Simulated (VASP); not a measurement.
## SiO2: relaxation of the atoms with PBE

Crystal: SiO2.

```xyz
24
Lattice="7.1600 0.0000 0.0000 0.0000 7.1600 0.0000 0.0000 0.0000 7.1600" Properties=species:S:1:pos:R:3 pbc="T T T"
Si    1.8258    1.8258    1.8258
Si    1.7542    5.3342    5.4058
Si    5.4058    1.7542    5.3342
Si    5.3342    5.4058    1.7542
Si    7.1027    7.1027    7.1027
Si    3.6373    0.0573    3.5227
Si    3.5227    3.6373    0.0573
Si    0.0573    3.5227    3.6373
O     0.8950    0.8950    0.8950
O     2.6850    6.2650    4.4750
O     4.4750    2.6850    6.2650
O     6.2650    4.4750    2.6850
O     4.7256    4.7256    0.4439
O     6.0144    2.4344    4.0239
O     1.1456    6.0144    6.7161
O     2.4344    1.1456    3.1361
O     0.4439    4.7256    4.7256
O     4.0239    6.0144    2.4344
O     6.7161    1.1456    6.0144
O     3.1361    2.4344    1.1456
O     4.7256    0.4439    4.7256
O     2.4344    4.0239    6.0144
O     6.0144    6.7161    1.1456
O     1.1456    3.1361    2.4344
```

| Quantity | Value |
| --- | --- |
| Program | VASP 6.6.1 |
| Task | relaxation of the atoms |
| Functional | PBE |
| Potentials or basis | VASP PAW PBE potentials, release 64 (Si, O) |
| Cutoff | 520 eV |
| k mesh | 3 × 3 × 3 |
| Occupations | fermi-dirac, width 0.02 eV |
| Spin | no spin polarisation |
| Dipole correction | no |
| Further INCAR settings | LREAL = Auto; ALGO = Normal; EDIFF = 1e-06; IBRION = 2; EDIFFG = -0.02; NSW = 80 |

```yaml
Energy_gained_by_relaxing: 229.5 meV/atom
Ionic_steps: 30
Pressure_after_relaxing: 0.4 GPa
Largest_force_after_relaxing: 0.019 eV/Å
Band_gap_on_the_k_mesh: 5.67 eV
```

Forces in eV/Å, atoms in the order of the input:
```
Si   0.002  0.002  0.002
Si  -0.002 -0.002  0.002
Si   0.002 -0.002 -0.002
Si  -0.002  0.002 -0.002
Si   0.011  0.011  0.011
Si  -0.011 -0.011  0.011
Si   0.011 -0.011 -0.011
Si  -0.011  0.011 -0.011
O   -0.001 -0.001 -0.001
O    0.001  0.001 -0.001
O   -0.001  0.001  0.001
O    0.001 -0.001  0.001
O    0.002 -0.012  0.008
O   -0.002  0.012  0.008
O    0.002  0.012 -0.008
O   -0.002 -0.012 -0.008
O    0.008  0.002 -0.012
O    0.008 -0.002  0.012
O   -0.008  0.002  0.012
O   -0.008 -0.002 -0.012
O   -0.012  0.008  0.002
O    0.012  0.008 -0.002
O    0.012 -0.008  0.002
O   -0.012 -0.008 -0.002
```

The path:
| step | energy change (eV) | largest force (eV/Å) | pressure (GPa) |
| --- | --- | --- | --- |
| 1 | 0.0000 | 3.5049 | 3.27 |
| 2 | 2.0616 | 13.2232 | 12.60 |
| 3 | -1.9208 | 3.9518 | 4.72 |
| 4 | -4.1238 | 4.0091 | 8.94 |
| 5 | -4.1590 | 4.5532 | 9.56 |
| 6 | -4.3893 | 3.4119 | 10.76 |
| 7 | -4.8180 | 0.4962 | 9.88 |
| 8 | -4.8798 | 0.4320 | 9.50 |
| 9 | -4.9743 | 0.9657 | 8.37 |
| 10 | -4.9979 | 0.9354 | 8.22 |
| 11 | -5.0650 | 0.8406 | 7.76 |
| 12 | -5.1833 | 0.6541 | 6.80 |
| 13 | -5.3475 | 0.4077 | 4.92 |
| 14 | -5.3617 | 1.2060 | 1.03 |
| 15 | -5.4093 | 0.6863 | 2.89 |
| 16 | -5.4646 | 0.4256 | 1.56 |
| 17 | -5.4723 | 0.3683 | 0.79 |
| 18 | -5.4853 | 0.1918 | 0.65 |
| 19 | -5.4880 | 0.2039 | 0.56 |
| 20 | -5.4960 | 0.1438 | 0.42 |
| 21 | -5.5057 | 0.0804 | 0.08 |
| 22 | -5.5062 | 0.0319 | 0.09 |
| 23 | -5.5062 | 0.0380 | 0.09 |
| 24 | -5.5067 | 0.0307 | 0.14 |
| 25 | -5.5074 | 0.0631 | 0.27 |
| 26 | -5.5077 | 0.0344 | 0.31 |
| 27 | -5.5079 | 0.0215 | 0.35 |
| 28 | -5.5078 | 0.0687 | 0.44 |
| 29 | -5.5079 | 0.0204 | 0.38 |
| 30 | -5.5080 | 0.0192 | 0.40 |

Final structure:
```
Si O
1.0
     7.16000    0.00000    0.00000
     0.00000    7.16000    0.00000
     0.00000    0.00000    7.16000
Si O
8 16
Cartesian
  2.0140 2.0140 2.0140
  1.5660 5.1460 5.5940
  5.5940 1.5660 5.1460
  5.1460 5.5940 1.5660
  0.1489 0.1489 0.1489
  3.4311 7.0111 3.7289
  3.7289 3.4311 7.0111
  7.0111 3.7289 3.4311
  1.0807 1.0807 1.0807
  2.4993 6.0793 4.6607
  4.6607 2.4993 6.0793
  6.0793 4.6607 2.4993
  4.5786 4.7424 0.3031
  6.1614 2.4176 3.8831
  0.9986 5.9976 6.8569
  2.5814 1.1624 3.2769
  0.3031 4.5786 4.7424
  3.8831 6.1614 2.4176
  6.8569 0.9986 5.9976
  3.2769 2.5814 1.1624
  4.7424 0.3031 4.5786
  2.4176 3.8831 6.1614
  5.9976 6.8569 0.9986
  1.1624 3.2769 2.5814
```

Levels at points of the mesh, in eV from the valence-band top:
```csv
k point,band 60,band 61,band 62,band 63,band 64,band 65,band 66,band 67,band 68,band 69
"(0.00, 0.00, 0.00)",-0.37,-0.37,0.00,0.00,0.00,5.67,8.72,8.72,8.72,8.76
```

Run time: 56 min on 1 thread of Oxide Virtual Turin-like Processor (shared host), peak memory 0.42 GiB.

A hybrid or GW would open this gap; PBE tends to underestimate it.
